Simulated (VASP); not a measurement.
Input of a VASP 6.6.1 run:

The input POSCAR:

```
AlN
1.0
    0.0000000000      2.1848764127      2.1848764127
    2.1848764127      0.0000000000      2.1848764127
    2.1848764127      2.1848764127      0.0000000000
Al N
1 1
Direct
    0.0000000000      0.0000000000      0.0000000000
    0.2500000000      0.2500000000      0.2500000000
```

INCAR.step1

```
SYSTEM = AlN
PREC = Accurate ; ENCUT = 660
ISMEAR = 0 ; SIGMA = 0.01
LREAL = .False. ; LASPH = .True.
NELM = 120 ; NBANDS = 11
GGA = PE ; ALGO = Normal
EDIFF = 1E-5 ; LWAVE = .True.
LCHARG = .False. ; GGA_COMPAT = .False.
```

The input INCAR.step2:

```
SYSTEM = AlN
PREC = Accurate ; ENCUT = 660
EDIFF = 1E-6 ; ISMEAR = 0
SIGMA = 0.01 ; LREAL = .False.
LASPH = .True. ; NELM = 120
ALGO = Normal ; ISIF = 2
LWAVE = .False. ; LCHARG = .False.
METAGGA = R2SCAN ; LMIXTAU = .True.
NBANDS = 11 ; ISTART = 1
GGA_COMPAT = .False.
```

The input KPOINTS:

```
regular mesh
0
Gamma
  4 4 4
  0 0 0
```

Potentials or basis: VASP PAW PBE potentials, release 64 (Al, N).

The run is started by

```sh
$ cat potpaw_PBE.64/Al/POTCAR potpaw_PBE.64/N/POTCAR > POTCAR
$ cp INCAR.step1 INCAR
$ mpirun -np 1 vasp_std > vasp.out
$ cp INCAR.step2 INCAR
$ mpirun -np 1 vasp_std > vasp.out
```

(1) Estimate the band gap on the k mesh.

(2) What does it give for the pressure?

Results:

(1) 3.91 eV (least direct gap 4.87 eV).

(2) -0.3 GPa.

Caveat: the k points lie up to 0.62 Å⁻¹ apart; the structure was generated, so it needn't be the stable form of AlN; the PAW data sets were made with another functional, which shifts forces and pressure a little.

The r2SCAN single point behind this (2 atoms in its input) took 31 s of wall time on one MPI rank of Intel Xeon 8481C. The host was shared with other jobs, which can slow a run.
